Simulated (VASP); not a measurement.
# TaMoSeS3 (an interface model) in VASP: single point with PBEsol

Aim: the single point of TaMoSeS3 (an interface model) with PBEsol.

Everything below comes from runs of VASP 6.6.1. Logs are shortened: lines on timing, memory, paths and dates and some standing lists are left out, and cuts for length are marked.

**1. The cell of the first run**

The cell holds layers of an interface, 6 atoms: a = 3.250 Å, b = 3.250 Å, c = 24.920 Å, α = 90.00°, β = 90.00°, γ = 120.00°.

**2. Single point, PBEsol**

Input file INCAR:

```
SYSTEM = TaMoSeS3
PREC = Accurate ; ENCUT = 400
EDIFF = 1E-6 ; ISMEAR = 0
SIGMA = 0.04 ; LREAL = .False.
LASPH = .True. ; NELM = 120
ALGO = Normal ; ISIF = 2
LWAVE = .False. ; LCHARG = .False.
LDIPOL = .True. ; IDIPOL = 3
DIPOL = 0.5 0.5 0.499 ; GGA = PS
NBANDS = 34 ; GGA_COMPAT = .False.
NELMDL = -8
```

Input file KPOINTS:

```
Automatic mesh
0
Gamma
  12 12 1
  0 0 0
```

Input file POSCAR:

```
TaMoSeS3
1.0
    3.2500403369      0.0000000000      0.0000000000
   -1.6250201684      2.8146174951      0.0000000000
    0.0000000000      0.0000000000     24.9200000000
S Ta Mo Se
3 1 1 1
Direct
    0.6666666667      0.3333333333      0.3105130967
    0.6666666667      0.3333333333      0.4368256707
    0.3333333333      0.6666666667      0.5609179396
    0.3333333333      0.6666666667      0.3737635038
    0.6666666667      0.3333333333      0.6214596342
    0.3333333333      0.6666666667      0.6888957569
```

Potentials or basis: VASP PAW PBE potentials, release 64 (S, Ta_pv, Mo_sv, Se).

Launch:

```
> cat potpaw_PBE.64/S/POTCAR potpaw_PBE.64/Ta_pv/POTCAR potpaw_PBE.64/Mo_sv/POTCAR potpaw_PBE.64/Se/POTCAR > POTCAR
> mpirun -np 1 vasp_std > vasp.out
```

OUTCAR:

```text
SYSTEM = TaMoSeS3
   PREC = Accurate
   ENCUT = 400
   EDIFF = 1E-6
   ISMEAR = 0
   LREAL = .False.
   LASPH = .True.
   NELM = 120
   ISIF = 2
   GGA = PS
   NELMDL = -8

 ion  position               nearest neighbor table
   1  0.667  0.333  0.311-   4 2.45   4 2.45   4 2.45
   2  0.667  0.333  0.437-   4 2.45   4 2.45   4 2.45
   3  0.333  0.667  0.561-   5 2.41   5 2.41   5 2.41
   4  0.333  0.667  0.374-   2 2.45   2 2.45   2 2.45   1 2.45   1 2.45   1 2.45
   5  0.667  0.333  0.621-   3 2.41   3 2.41   3 2.41   6 2.52   6 2.52   6 2.52
   6  0.333  0.667  0.689-   5 2.52   5 2.52   5 2.52

  LATTYP: Found a hexagonal cell.
 ALAT       =     3.2500403369
 C/A-ratio  =     7.6675971424

  Lattice vectors:

 A1 = (   3.2500403369,   0.0000000000,   0.0000000000)
 A2 = (  -1.6250201684,   2.8146174951,   0.0000000000)
 A3 = (   0.0000000000,   0.0000000000,  24.9200000000)

Analysis of symmetry for initial positions (statically):
=====================================================================
 Subroutine PRICEL returns:
 Original cell was already a primitive cell.

 Routine SETGRP: Setting up the symmetry group for a
 hexagonal supercell.

 Subroutine GETGRP returns: Found  6 space group operations
 (whereof  6 operations were pure point group operations)
 out of a pool of 24 trial point group operations.

The static configuration has the point symmetry C_3v.

Analysis of symmetry for dynamics (positions and initial velocities):
=====================================================================
 Subroutine PRICEL returns:
 Original cell was already a primitive cell.

 Routine SETGRP: Setting up the symmetry group for a
 hexagonal supercell.

 Subroutine GETGRP returns: Found  6 space group operations
 (whereof  6 operations were pure point group operations)
 out of a pool of 24 trial point group operations.

The dynamic configuration has the point symmetry C_3v.

 Subroutine INISYM returns: Found  6 space group operations
 (whereof  6 operations are pure point group operations),
 and found     1 'primitive' translations

----------------------------------------------------------------------------------------

                                     Primitive cell

  volume of cell :     227.9587

  direct lattice vectors                    reciprocal lattice vectors
     3.250040337  0.000000000  0.000000000     0.307688489  0.177644032  0.000000000
    -1.625020168  2.814617495  0.000000000     0.000000000  0.355288064  0.000000000
     0.000000000  0.000000000 24.920000000     0.000000000  0.000000000  0.040128411

  length of vectors
     3.250040337  3.250040337 24.920000000     0.355288064  0.355288064  0.040128411

  position of ions in fractional coordinates (direct lattice)
     0.666666667  0.333333333  0.310513097
     0.666666667  0.333333333  0.436825671
     0.333333333  0.666666667  0.560917940
     0.333333333  0.666666667  0.373763504
     0.666666667  0.333333333  0.621459634
     0.333333333  0.666666667  0.688895757

  ion indices of the primitive-cell ions
   primitive index   ion index
                 1           1
                 2           2
                 3           3
                 4           4
                 5           5
                 6           6

----------------------------------------------------------------------------------------

 KPOINTS: Automatic mesh

Automatic generation of k-mesh.
 Grid dimensions read from file:
 generate k-points for:   12   12    1

 Generating k-lattice:

  Cartesian coordinates                     Fractional coordinates (reciprocal lattice)
     0.025640707  0.014803669  0.000000000     0.083333333  0.000000000  0.000000000
     0.000000000  0.029607339  0.000000000     0.000000000  0.083333333  0.000000000
     0.000000000  0.000000000  0.040128411     0.000000000  0.000000000  1.000000000

  Length of vectors
     0.029607339  0.029607339  0.040128411

  Shift w.r.t. Gamma in fractional coordinates (k-lattice)
     0.000000000  0.000000000  0.000000000

 Subroutine IBZKPT returns following result:
 ===========================================

 Found     19 irreducible k-points:

 Following reciprocal coordinates:
            Coordinates               Weight
  0.000000  0.000000  0.000000      1.000000
  0.083333  0.000000  0.000000      6.000000
  0.166667  0.000000  0.000000      6.000000
  0.250000  0.000000  0.000000      6.000000
  0.333333  0.000000  0.000000      6.000000
  0.416667  0.000000  0.000000      6.000000
[... 11 lines left out ...]
  0.333333  0.250000  0.000000     12.000000
  0.333333  0.333333  0.000000      2.000000
   k-points           NKPTS =     19   k-points in BZ     NKDIM =     19   number of bands    NBANDS=     34
   number of dos      NEDOS =    301   number of ions     NIONS =      6
   total plane-waves  NPLWV =  96768
   dimension x,y,z NGX =    24 NGY =   24 NGZ =  168
   dimension x,y,z NGXF=    48 NGYF=   48 NGZF=  336
   ions per type =               3   1   1   1
   NGX,Y,Z   is equivalent  to a cutoff of  12.28, 12.28, 11.21 a.u.
   NGXF,Y,Z  is equivalent  to a cutoff of  24.55, 24.55, 22.42 a.u.
 SYSTEM =  TaMoSeS3
   PREC   = accura    normal or accurate (medium, high low for compatibility)
   ISTART =      0    job   : 0-new  1-cont  2-samecut
   ICHARG =      2    charge: 1-file 2-atom 10-const
   ISPIN  =      1    spin polarized calculation?
   LNONCOLLINEAR =      F non collinear calculations
   LSORBIT =      F    spin-orbit coupling
   LASPH  =      T    aspherical Exc in radial PAW
   ENCUT  =  400.0 eV  29.40 Ry    5.42 a.u.   5.30  5.30 40.64*2*pi/ulx,y,z
   NELM   =    120;   NELMIN=  2; NELMDL= -8     # of ELM steps
   EDIFF  = 0.1E-05   stopping-criterion for ELM
   LREAL  =      F    real-space projection
   EDIFFG = 0.1E-04   stopping-criterion for IOM
   NSW    =      0    number of steps for IOM
   IBRION =     -1    ionic relax: 0-MD 1-quasi-New 2-CG
   NFREE  =      0    steps in history (QN), initial steepest desc. (CG)
   ISIF   =      2    stress and relaxation
   ISYM   =      2    0-nonsym 1-usesym 2-fastsym
   POTIM  = 0.5000    time-step for ionic-motion
   TEBEG  =    0.0;   TEEND  =   0.0 temperature during run
   PSTRESS=    0.0 pullay stress
   NELECT =      49.0000    total number of electrons
   NUPDOWN=      -1.0000    fix difference up-down
   EMIN   =  10.00;   EMAX   =-10.00  energy-range for DOS
   EFERMI =   0.00;   METHOD = LEGACY
   ISMEAR =     0;   SIGMA  =   0.04  broadening in eV -4-tet -1-fermi 0-gaus
   EFERMI_NEDOS =   21; number of points for ismear=-14 and -15
   IALGO  =     38    algorithm
   IMIX   =      4    mixing-type and parameters
     AMIX     =   0.40;   BMIX     =  1.00
     AMIX_MAG =   1.60;   BMIX_MAG =  1.00
  volume/ion in A,a.u.               =      37.99       256.39
  Fermi-wavevector in a.u.,A,eV,Ry     =   0.980667  1.853192 13.084823  0.961707
  Thomas-Fermi vector in A             =   2.111614
   LORBIT       =      0    0 simple, 1 ext, 2 COOP (PROOUT), +10 PAW based schemes
   GGA     = PS    functional components
   LHFCALC =     F    Hartree Fock is set to
   AEXX    =    0.0000 exact exchange contribution
   IVDW    =     0    specifies the selected vdW correction
   LEPSILON=     F    determine dielectric tensor
   LRPA    =     F    only Hartree local field effects (RPA)
 non-spin polarized calculation
 Gauss-broadening in eV      SIGMA  =   0.04
  energy-cutoff  :      400.00
  volume of cell :      227.96
 maximum number of plane-waves:      4177
 NGX is ok and might be reduce to    24
   NGX = 11   NGY = 11   NGZ = 81

 dipolmoment           0.000000      0.000000      0.798595 electrons x Angstroem

 number of electron      49.0000006 magnetization

 dipolmoment           0.000000      0.000000     -0.045889 electrons x Angstroem

 Free energy of the ion-electron system (eV)
  ---------------------------------------------------
  ext. energy  EPLUGINS =         0.00000000
  ---------------------------------------------------
  free energy    TOTEN  =       -47.08196026 eV

  energy without entropy =      -47.08019597  energy(sigma->0) =      -47.08107811

 E-fermi :   0.0394     XC(G=0):  -5.8130

 val. band max:        0.0231371774   @ k =   0.2500   0.0000   0.0000
 cond. band min:       0.1628958773   @ k =   0.3333   0.1667   0.0000
 fundamental gap:      0.1397586999
 Fermi energy:         0.0394088945

 k-point     1 :       0.0000    0.0000    0.0000
  band No.  band energies     occupation
      1     -60.9553      2.00000
      2     -35.1428      2.00000
      3     -34.9547      2.00000
      4     -34.9547      2.00000
      5     -34.2097      2.00000
      6     -34.0407      2.00000
[... 26 lines left out ...]
     33       3.6337      0.00000
     34       4.6932      0.00000

 k-point     2 :       0.0833    0.0000    0.0000
  band No.  band energies     occupation
      1     -60.9534      2.00000
      2     -35.1386      2.00000
      3     -34.9760      2.00000
      4     -34.9596      2.00000
      5     -34.2045      2.00000
      6     -34.0680      2.00000
[... 26 lines left out ...]
     33       3.8213      0.00000
     34       4.8761      0.00000

 k-point     3 :       0.1667    0.0000    0.0000
  band No.  band energies     occupation
      1     -60.9480      2.00000
      2     -35.1270      2.00000
      3     -35.0333      2.00000
      4     -34.9729      2.00000
      5     -34.1903      2.00000
      6     -34.1418      2.00000
[... 26 lines left out ...]
     33       4.3505      0.00000
     34       5.2860      0.00000
[... 519 lines left out ...]
 k-point    18 :       0.3333    0.2500    0.0000
  band No.  band energies     occupation
      1     -60.9235      2.00000
      2     -35.2099      2.00000
      3     -35.1146      2.00000
      4     -35.0735      2.00000
      5     -34.3664      2.00000
      6     -34.2463      2.00000
[... 26 lines left out ...]
     33       6.1343      0.00000
     34       6.5270      0.00000

 k-point    19 :       0.3333    0.3333    0.0000
  band No.  band energies     occupation
      1     -60.9226      2.00000
      2     -35.1879      2.00000
      3     -35.1496      2.00000
      4     -35.0714      2.00000
      5     -34.3367      2.00000
      6     -34.2924      2.00000
[... 26 lines left out ...]
     33       6.4075      0.00000
     34       6.5528      0.00000

------------------------ aborting loop because EDIFF is reached ----------------------------------------

 vacuum level on the upper side and lower side of the slab       (xc-potential included)        -0.910        -0.024

  FORCE on cell =-STRESS in cart. coord.  units (eV):
  Direction    XX          YY          ZZ          XY          YZ          ZX
  --------------------------------------------------------------------------------------
  -------------------------------------------------------------------------------------
  Total        0.0519805      0.0519805      0.0513845      0.0000000      0.0000000     -0.0000000
  in kB        0.3653379      0.3653379      0.3611490      0.0000000      0.0000000     -0.0000000
  external PRESSURE =       0.3639416 kB  Pullay stress =       0.0000000 kB

 VOLUME and BASIS-vectors are now :
 -----------------------------------------------------------------------------
  energy-cutoff  :      400.00
  volume of cell :      227.96
      direct lattice vectors                 reciprocal lattice vectors
     3.250040337  0.000000000  0.000000000     0.307688489  0.177644032  0.000000000
    -1.625020168  2.814617495  0.000000000     0.000000000  0.355288064  0.000000000
     0.000000000  0.000000000 24.920000000     0.000000000  0.000000000  0.040128411

 POSITION                                       TOTAL-FORCE (eV/Angst)
 -----------------------------------------------------------------------------------
      1.62502      0.93821      7.73799        -0.000000     -0.000000     -0.025719
      1.62502      0.93821     10.88570         0.000000      0.000000      0.028414
     -0.00000      1.87641     13.97808         0.000000     -0.000000     -0.002540
     -0.00000      1.87641      9.31419         0.000000     -0.000000     -0.004907
      1.62502      0.93821     15.48677        -0.000000      0.000000     -0.044472
     -0.00000      1.87641     17.16728        -0.000000      0.000000      0.049224
 -----------------------------------------------------------------------------------
    total drift:                               -0.000000      0.000000     -0.000720

  FREE ENERGIE OF THE ION-ELECTRON SYSTEM (eV)
  ---------------------------------------------------
  free  energy   TOTEN  =       -47.0819602574 eV

  energy  without entropy=      -47.0801959664  energy(sigma->0) =      -47.08107811

 vacuum level on the upper side and lower side of the slab         4.748         5.656
```

Wall time 3.4 min (1 thread of Intel Xeon (Emerald Rapids), shared host); peak memory 0.37 GiB.

Results:

- Free energy: -47.0820 eV
- Largest force: 0.049 eV/Å
- Band gap on the k mesh: zero (an odd number of electrons rules out a gap without spin polarisation)

Forces in eV/Å, atoms in the order of the input:
```
S    0.000  0.000 -0.026
S    0.000  0.000  0.028
S    0.000  0.000 -0.003
Ta   0.000  0.000 -0.005
Mo   0.000  0.000 -0.044
Se   0.000  0.000  0.049
```

Caveat: the PAW data sets were made with another functional, which shifts forces and pressure a little; spin-orbit coupling is left out, which moves the levels of the heavy elements; an odd number of electrons without spin polarisation forces a metal; a magnetic or distorted state may lie lower.

The gap in the log of VASP goes by the Fermi energy; the results here count the filled bands.